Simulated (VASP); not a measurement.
# P (P6/mmm) in VASP: notebook

Runs on P. Level: PBE. Tasks: relaxation of cell and atoms.

Program: VASP 6.6.1. These are calculated values, not measurements. Logs are shortened: lines on timing, memory, paths and dates and some standing lists are left out, and cuts for length are marked.

## 1. The cell of the first run

It takes space group P6/mmm (No. 191, hexagonal). Conventional cell: a = 2.220 Å, b = 2.220 Å, c = 2.096 Å, α = 90.00°, β = 90.00°, γ = 120.00°. P (site symmetry 6/mmm) has 8 P at 2.10 to 2.22 Å within 2.8 Å.

This isn't the form of P at room conditions, which is orthorhombic.

## 2. Relaxation of cell and atoms, PBE, target pressure 120 GPa, at which the enthalpy is minimised

INCAR

```
SYSTEM = P
ALGO = Normal
EDIFF = 1E-6
EDIFFG = -0.005
ENCUT = 600
GGA = PE
IBRION = 2
ISIF = 3
ISMEAR = -1
LASPH = .True.
LCHARG = .False.
LREAL = .False.
LWAVE = .False.
NELM = 60
NSW = 32
PREC = Accurate
PSTRESS = 1200.0
SIGMA = 0.08
```

KPOINTS

```
k-points
0
Gamma
  19 19 18
  0 0 0
```

POSCAR

```
P
1.0
    2.2196798323      0.0000000000      0.0000000000
   -1.1098399161      1.9222991230      0.0000000000
    0.0000000000      0.0000000000      2.0962756679
P
1
Direct
    0.0000000000      0.0000000000      0.0000000000
```

Potentials or basis: VASP PAW PBE potentials, release 64 (P).

Started as:

```console
cat potpaw_PBE.64/P/POTCAR > POTCAR
mpirun -np 1 vasp_std > vasp.out
```

OUTCAR:

```text
SYSTEM = P
   EDIFF = 1E-6
   EDIFFG = -0.005
   ENCUT = 600
   GGA = PE
   IBRION = 2
   ISIF = 3
   ISMEAR = -1
   LASPH = .True.
   LREAL = .False.
   NELM = 60
   NSW = 32
   PREC = Accurate
   PSTRESS = 1200.0

 ion  position               nearest neighbor table
   1  0.000  0.000  0.000-

  LATTYP: Found a hexagonal cell.
 ALAT       =     2.2196798323
 C/A-ratio  =     0.9444045206

  Lattice vectors:

 A1 = (   2.2196798323,   0.0000000000,   0.0000000000)
 A2 = (  -1.1098399161,   1.9222991230,   0.0000000000)
 A3 = (   0.0000000000,   0.0000000000,   2.0962756679)

Analysis of symmetry for initial positions (statically):
=====================================================================
 Subroutine PRICEL returns:
 Original cell was already a primitive cell.

 Routine SETGRP: Setting up the symmetry group for a
 hexagonal supercell.

 Subroutine GETGRP returns: Found 24 space group operations
 (whereof 24 operations were pure point group operations)
 out of a pool of 24 trial point group operations.

The static configuration has the point symmetry D_6h.

Analysis of symmetry for dynamics (positions and initial velocities):
=====================================================================
 Subroutine PRICEL returns:
 Original cell was already a primitive cell.

 Routine SETGRP: Setting up the symmetry group for a
 hexagonal supercell.

 Subroutine GETGRP returns: Found 24 space group operations
 (whereof 24 operations were pure point group operations)
 out of a pool of 24 trial point group operations.

The dynamic configuration has the point symmetry D_6h.

 Subroutine INISYM returns: Found 24 space group operations
 (whereof 24 operations are pure point group operations),
 and found     1 'primitive' translations

----------------------------------------------------------------------------------------

                                     Primitive cell

  volume of cell :       8.9446

  direct lattice vectors                    reciprocal lattice vectors
     2.219679832  0.000000000  0.000000000     0.450515424  0.260105201  0.000000000
    -1.109839916  1.922299123  0.000000000     0.000000000  0.520210402  0.000000000
     0.000000000  0.000000000  2.096275668     0.000000000  0.000000000  0.477036496

  length of vectors
     2.219679832  2.219679832  2.096275668     0.520210402  0.520210402  0.477036496

  position of ions in fractional coordinates (direct lattice)
     0.000000000  0.000000000  0.000000000

  ion indices of the primitive-cell ions
   primitive index   ion index
                 1           1

----------------------------------------------------------------------------------------

 KPOINTS: k-points

Automatic generation of k-mesh.
 Grid dimensions read from file:
 generate k-points for:   19   19   18

 Generating k-lattice:

  Cartesian coordinates                     Fractional coordinates (reciprocal lattice)
     0.023711338  0.013689747  0.000000000     0.052631579  0.000000000  0.000000000
     0.000000000  0.027379495  0.000000000     0.000000000  0.052631579  0.000000000
     0.000000000  0.000000000  0.026502028     0.000000000  0.000000000  0.055555556

  Length of vectors
     0.027379495  0.027379495  0.026502028

  Shift w.r.t. Gamma in fractional coordinates (k-lattice)
     0.000000000  0.000000000  0.000000000

 Subroutine IBZKPT returns following result:
 ===========================================

 Found    400 irreducible k-points:

 Following reciprocal coordinates:
            Coordinates               Weight
  0.000000  0.000000  0.000000      1.000000
  0.052632  0.000000  0.000000      6.000000
  0.105263  0.000000  0.000000      6.000000
  0.157895  0.000000  0.000000      6.000000
  0.210526  0.000000  0.000000      6.000000
  0.263158 -0.000000  0.000000      6.000000
[... 16 lines left out ...]
  0.263158  0.105263  0.000000     12.000000
  0.315789  0.105263  0.000000     12.000000
 [... further k-points ...]
   k-points           NKPTS =    400   k-points in BZ     NKDIM =    400   number of bands    NBANDS=      6
   number of dos      NEDOS =    301   number of ions     NIONS =      1
   total plane-waves  NPLWV =   5832
   dimension x,y,z NGX =    18 NGY =   18 NGZ =   18
   dimension x,y,z NGXF=    36 NGYF=   36 NGZF=   36
   ions per type =               1
   NGX,Y,Z   is equivalent  to a cutoff of  13.48, 13.48, 14.27 a.u.
   NGXF,Y,Z  is equivalent  to a cutoff of  26.96, 26.96, 28.55 a.u.
 SYSTEM =  P
   PREC   = accura    normal or accurate (medium, high low for compatibility)
   ISTART =      0    job   : 0-new  1-cont  2-samecut
   ICHARG =      2    charge: 1-file 2-atom 10-const
   ISPIN  =      1    spin polarized calculation?
   LNONCOLLINEAR =      F non collinear calculations
   LSORBIT =      F    spin-orbit coupling
   LASPH  =      T    aspherical Exc in radial PAW
   ENCUT  =  600.0 eV  44.10 Ry    6.64 a.u.   4.43  4.43  4.19*2*pi/ulx,y,z
   NELM   =     60;   NELMIN=  2; NELMDL= -5     # of ELM steps
   EDIFF  = 0.1E-05   stopping-criterion for ELM
   LREAL  =      F    real-space projection
   EDIFFG = -.5E-02   stopping-criterion for IOM
   NSW    =     32    number of steps for IOM
   IBRION =      2    ionic relax: 0-MD 1-quasi-New 2-CG
   NFREE  =      1    steps in history (QN), initial steepest desc. (CG)
   ISIF   =      3    stress and relaxation
   ISYM   =      2    0-nonsym 1-usesym 2-fastsym
   POTIM  = 0.5000    time-step for ionic-motion
   TEBEG  =    0.0;   TEEND  =   0.0 temperature during run
   PSTRESS= 1200.0 pullay stress
   NELECT =       5.0000    total number of electrons
   NUPDOWN=      -1.0000    fix difference up-down
   EMIN   =  10.00;   EMAX   =-10.00  energy-range for DOS
   EFERMI =   0.00;   METHOD = LEGACY
   ISMEAR =    -1;   SIGMA  =   0.08  broadening in eV -4-tet -1-fermi 0-gaus
   EFERMI_NEDOS =   21; number of points for ismear=-14 and -15
   IALGO  =     38    algorithm
   IMIX   =      4    mixing-type and parameters
     AMIX     =   0.40;   BMIX     =  1.00
     AMIX_MAG =   1.60;   BMIX_MAG =  1.00
  volume/ion in A,a.u.               =       8.94        60.36
  Fermi-wavevector in a.u.,A,eV,Ry     =   1.348585  2.548456 24.744657  1.818681
  Thomas-Fermi vector in A             =   2.476242
   LORBIT       =      0    0 simple, 1 ext, 2 COOP (PROOUT), +10 PAW based schemes
   GGA     = PE    functional components
   LHFCALC =     F    Hartree Fock is set to
   AEXX    =    0.0000 exact exchange contribution
   IVDW    =     0    specifies the selected vdW correction
   LEPSILON=     F    determine dielectric tensor
   LRPA    =     F    only Hartree local field effects (RPA)
 conjugate gradient relaxation of ions
 non-spin polarized calculation
  energy-cutoff  :      600.00
  volume of cell :        8.94
 maximum number of plane-waves:       318
 NGX is ok and might be reduce to    18

--------------------------------------- Ionic step        1  -------------------------------------------

 number of electron       5.0000000 magnetization

 Free energy of the ion-electron system (eV)
  ---------------------------------------------------
  ext. energy  EPLUGINS =         0.00000000
  ---------------------------------------------------
  free energy    TOTEN  =        -3.50387503 eV

  energy without entropy =       -3.49524625  energy(sigma->0) =       -3.49956064

------------------------ aborting loop because EDIFF is reached ----------------------------------------

  FORCE on cell =-STRESS in cart. coord.  units (eV):
  Direction    XX          YY          ZZ          XY          YZ          ZX
  --------------------------------------------------------------------------------------
  -------------------------------------------------------------------------------------
  Total        6.5972148      6.5972148      6.5972250      0.0000000      0.0000000      0.0000000
  in kB     1181.7116371   1181.7116371   1181.7134524      0.0000000      0.0000000      0.0000000
  external PRESSURE =     -18.2877578 kB  Pullay stress =    1200.0000000 kB

 VOLUME and BASIS-vectors are now :
 -----------------------------------------------------------------------------
  energy-cutoff  :      600.00
  volume of cell :        8.94
      direct lattice vectors                 reciprocal lattice vectors
     2.219679832  0.000000000  0.000000000     0.450515424  0.260105201  0.000000000
    -1.109839916  1.922299123  0.000000000     0.000000000  0.520210402  0.000000000
     0.000000000  0.000000000  2.096275668     0.000000000  0.000000000  0.477036496
[... 155 lines left out ...]
  FREE ENERGIE OF THE ION-ELECTRON SYSTEM (eV)
  ---------------------------------------------------
  free  energy   TOTEN  =        -3.4798908175 eV

  energy  without entropy=       -3.4713208972  energy(sigma->0) =       -3.47560586

  enthalpy is  TOTEN    =         3.1952546136 eV   P V=        6.6751454311

--------------------------------------- Ionic step        6  -------------------------------------------

 number of electron       5.0000000 magnetization

 Free energy of the ion-electron system (eV)
  ---------------------------------------------------
  ext. energy  EPLUGINS =         0.00000000
  ---------------------------------------------------
  free energy    TOTEN  =        -3.48041733 eV

  energy without entropy =       -3.47186155  energy(sigma->0) =       -3.47613944

 E-fermi :  18.3178     XC(G=0): -13.6449

 val. band max:       18.3156467148   @ k =   0.3158   0.1053   0.2222
 cond. band min:      18.3424413902   @ k =   0.1579   0.1579   0.1111
 fundamental gap:      0.0267946754
 Fermi energy:        18.3178305779

 k-point     1 :       0.0000    0.0000    0.0000
  band No.  band energies     occupation
      1      -4.3774      2.00000
      2      24.1666      0.00000
      3      25.8853      0.00000
      4      29.6706      0.00000
      5      29.6706      0.00000
      6      31.0646      0.00000

 k-point     2 :       0.0526    0.0000    0.0000
  band No.  band energies     occupation
      1      -4.2702      2.00000
      2      23.9036      0.00000
      3      25.9741      0.00000
      4      28.3662      0.00000
      5      28.5810      0.00000
      6      31.5501      0.00000
[... 181 lines left out ...]
 k-point    23 :       0.2632    0.1053    0.0000
  band No.  band energies     occupation
      1      -0.2383      2.00000
      2      13.2383      2.00000
      3      18.7276      0.01185
      4      28.3149      0.00000
      5      29.3330      0.00000
      6      34.8375      0.00000

 k-point    24 :       0.3158    0.1053    0.0000
  band No.  band energies     occupation
      1       1.1228      2.00000
      2      10.7922      2.00000
      3      18.1734      1.71770
      4      28.1774      0.00000
      5      30.4626      0.00000
      6      35.9745      0.00000

 [... further k-points ...]
[... 5 lines left out ...]
  --------------------------------------------------------------------------------------
  -------------------------------------------------------------------------------------
  Total        6.6737120      6.6737120      6.6732843      0.0000000     -0.0000000     -0.0000000
  in kB     1199.6484203   1199.6484202   1199.5715425      0.0000000     -0.0000000     -0.0000000
  external PRESSURE =      -0.3772057 kB  Pullay stress =    1200.0000000 kB

 VOLUME and BASIS-vectors are now :
 -----------------------------------------------------------------------------
  energy-cutoff  :      600.00
  volume of cell :        8.91
      direct lattice vectors                 reciprocal lattice vectors
     2.216716811  0.000000000  0.000000000     0.451117615  0.260452876  0.000000000
    -1.108358405  1.919733071 -0.000000000    -0.000000000  0.520905752  0.000000000
    -0.000000000 -0.000000000  2.094464456    -0.000000000  0.000000000  0.477449019

 POSITION                                       TOTAL-FORCE (eV/Angst)
 -----------------------------------------------------------------------------------
      0.00000      0.00000      0.00000        -0.000000     -0.000000      0.000000
 -----------------------------------------------------------------------------------
    total drift:                                0.000000     -0.000000      0.000000

  FREE ENERGIE OF THE ION-ELECTRON SYSTEM (eV)
  ---------------------------------------------------
  free  energy   TOTEN  =        -3.4804173308 eV

  energy  without entropy=       -3.4718615506  energy(sigma->0) =       -3.47613944

  enthalpy is  TOTEN    =         3.1952505118 eV   P V=        6.6756678426

 reached required accuracy - stopping structural energy minimisation
```

It took 29 s on 1 thread of Oxide Virtual Turin-like, shared host; peak memory 0.1 GiB.

What came out:

```
Free energy                                                : -3.4804 eV
Relaxed volume                                             : 8.91 Å³/atom
Relaxed cell                                               : a = 2.217 Å, b = 2.217 Å, c = 2.094 Å, α = 90.00°, β = 90.00°, γ = 120.00°
Space group after relaxing (to 0.1 Å)                      : P6/mmm (No. 191)
Energy change on relaxing (the run minimises the enthalpy) : +23.5 meV/atom
Ionic steps                                                : 6
Pressure after relaxing                                    : 120.0 GPa
Band gap on the k mesh                                     : zero (an odd number of electrons rules out a gap without spin polarisation)
```

Step by step:
| step | energy change (eV) | largest force (eV/Å) | pressure (GPa) | volume (Å³) |
| --- | --- | --- | --- | --- |
| 1 | 0.0000 | 0.0000 | 118.17 | 8.94 |
| 2 | 0.1002 | 0.0000 | 126.09 | 8.81 |
| 3 | 0.0234 | 0.0000 | 120.01 | 8.91 |
| 4 | 0.0230 | 0.0000 | 119.96 | 8.91 |
| 5 | 0.0240 | 0.0000 | 119.97 | 8.91 |
| 6 | 0.0235 | 0.0000 | 119.96 | 8.91 |

Final structure:
```yaml
crystal:
  lattice:
    - [2.21672, 0.00000, 0.00000]
    - [-1.10836, 1.91973, 0.00000]
    - [0.00000, 0.00000, 2.09446]
  atoms:
    - { symbol: P, position: [0.00000, 0.00000, 0.00000] }
```

Levels at points of the mesh, in eV from the Fermi level:
| k point | band 1 | band 2 | band 3 | band 4 | band 5 | band 6 |
| --- | --- | --- | --- | --- | --- | --- |
| (0.00, 0.00, 0.00) | -22.70 | 5.85 | 7.57 | 11.35 | 11.35 | 12.75 |
| (0.00, 0.00, 0.50) | -15.69 | -13.76 | 16.48 | 16.48 | 16.67 | 16.67 |

Caveat: the cell is relaxed towards a set pressure, so the run minimises the enthalpy, not the energy; an odd number of electrons without spin polarisation forces a metal; a magnetic or distorted state may lie lower.

## 3. Relaxation of cell and atoms, PBE, target pressure 120 GPa, at which the enthalpy is minimised

This run uses another cell than the first one, of 9.02 Å³/atom.

INCAR

```
SYSTEM = P
PREC = Accurate
ENCUT = 600
EDIFF = 1E-6
ISMEAR = -1
SIGMA = 0.08
LREAL = .False.
LASPH = .True.
NELM = 80
ALGO = Normal
ISIF = 3
LWAVE = .False.
LCHARG = .False.
GGA = PE
IBRION = 2
NSW = 60
EDIFFG = -0.005
PSTRESS = 1200.0
```

KPOINTS

```
regular mesh
0
Gamma
  19 19 18
  0 0 0
```

POSCAR

```
P
1.0
    2.2293129589      0.0000000000      0.0000000000
   -1.1146564794      1.9306416554      0.0000000000
    0.0000000000      0.0000000000      2.0955541813
P
1
Direct
    0.0000000000      0.0000000000      0.0000000000
```

Potentials or basis: VASP PAW PBE potentials, release 64 (P).

Started as:

```console
cat potpaw_PBE.64/P/POTCAR > POTCAR
mpirun -np 1 vasp_std > vasp.out
```

OUTCAR:

```text
SYSTEM = P
   PREC = Accurate
   ENCUT = 600
   EDIFF = 1E-6
   ISMEAR = -1
   LREAL = .False.
   LASPH = .True.
   NELM = 80
   ISIF = 3
   GGA = PE
   IBRION = 2
   NSW = 60
   EDIFFG = -0.005
   PSTRESS = 1200.0

 ion  position               nearest neighbor table
   1  0.000  0.000  0.000-

  LATTYP: Found a hexagonal cell.
 ALAT       =     2.2293129589
 C/A-ratio  =     0.9400000000

  Lattice vectors:

 A1 = (   2.2293129589,   0.0000000000,   0.0000000000)
 A2 = (  -1.1146564794,   1.9306416554,   0.0000000000)
 A3 = (   0.0000000000,   0.0000000000,   2.0955541813)

Analysis of symmetry for initial positions (statically):
=====================================================================
 Subroutine PRICEL returns:
[... 358 lines left out ...]
  ---------------------------------------------------
  ext. energy  EPLUGINS =         0.00000000
  ---------------------------------------------------
  free energy    TOTEN  =        -3.47965902 eV

  energy without entropy =       -3.47110808  energy(sigma->0) =       -3.47538355

 E-fermi :  18.3199     XC(G=0): -13.6455

 val. band max:       18.3179239358   @ k =   0.3158   0.1053   0.2222
 cond. band min:      18.3440020245   @ k =   0.1579   0.1579   0.1111
 fundamental gap:      0.0260780887
 Fermi energy:        18.3199251819

 k-point     1 :       0.0000    0.0000    0.0000
  band No.  band energies     occupation
      1      -4.3767      2.00000
      2      24.1695      0.00000
      3      25.8908      0.00000
      4      29.6731      0.00000
      5      29.6731      0.00000
      6      31.0666      0.00000
[... 199 lines left out ...]
 k-point    24 :       0.3158    0.1053    0.0000
  band No.  band energies     occupation
      1       1.1238      2.00000
      2      10.7936      2.00000
      3      18.1750      1.71901
      4      28.1797      0.00000
      5      30.4683      0.00000
      6      35.9787      0.00000

 [... further k-points ...]
[... 5 lines left out ...]
  --------------------------------------------------------------------------------------
  -------------------------------------------------------------------------------------
  Total        6.6751389      6.6751389      6.6790177      0.0000000      0.0000000      0.0000000
  in kB     1200.0468627   1200.0468627   1200.7441785      0.0000000      0.0000000      0.0000000
  external PRESSURE =       0.2793013 kB  Pullay stress =    1200.0000000 kB
[... 20 lines left out ...]
  energy  without entropy=       -3.4711080804  energy(sigma->0) =       -3.47538355

  enthalpy is  TOTEN    =         3.1952192595 eV   P V=        6.6748782766

 reached required accuracy - stopping structural energy minimisation
```

Wall time 63 s (1 thread of Oxide Virtual Turin-like, shared host); peak memory 0.1 GiB.

Results:

```yaml
Free_energy: -3.4797 eV
Relaxed_volume: 8.91 Å³/atom
Relaxed_cell: a = 2.217 Å, b = 2.217 Å, c = 2.094 Å, α = 90.00°, β = 90.00°, γ = 120.00°
Space_group_after_relaxing_to_0.1_Å: P6/mmm (No. 191)
Energy_change_on_relaxing_the_run_minimises_the_enthalpy: +78.1 meV/atom
Ionic_steps: 6
Pressure_after_relaxing: 120.0 GPa
Band_gap_on_the_k_mesh: zero (an odd number of electrons rules out a gap without spin polarisation)
```

The path:
```
step  energy change (eV)  largest force (eV/Å)  pressure (GPa)  volume (Å³)
   1              0.0000                0.0000          114.32         9.02
   2              0.3241                0.0000          139.67         8.61
   3              0.0785                0.0000          120.23         8.91
   4              0.0801                0.0000          120.33         8.91
   5              0.0759                0.0000          119.62         8.92
   6              0.0781                0.0000          120.03         8.91
```

Final structure:
```xyz
1
Lattice="2.2167 0.0000 0.0000 -1.1083 1.9197 0.0000 0.0000 0.0000 2.0943" Properties=species:S:1:pos:R:3 pbc="T T T"
P     0.0000    0.0000    0.0000
```

Caveat: the cell is relaxed towards a set pressure, so the run minimises the enthalpy, not the energy; an odd number of electrons without spin polarisation forces a metal; a magnetic or distorted state may lie lower.

The gap in the log of VASP goes by the Fermi energy; the results here count the filled bands.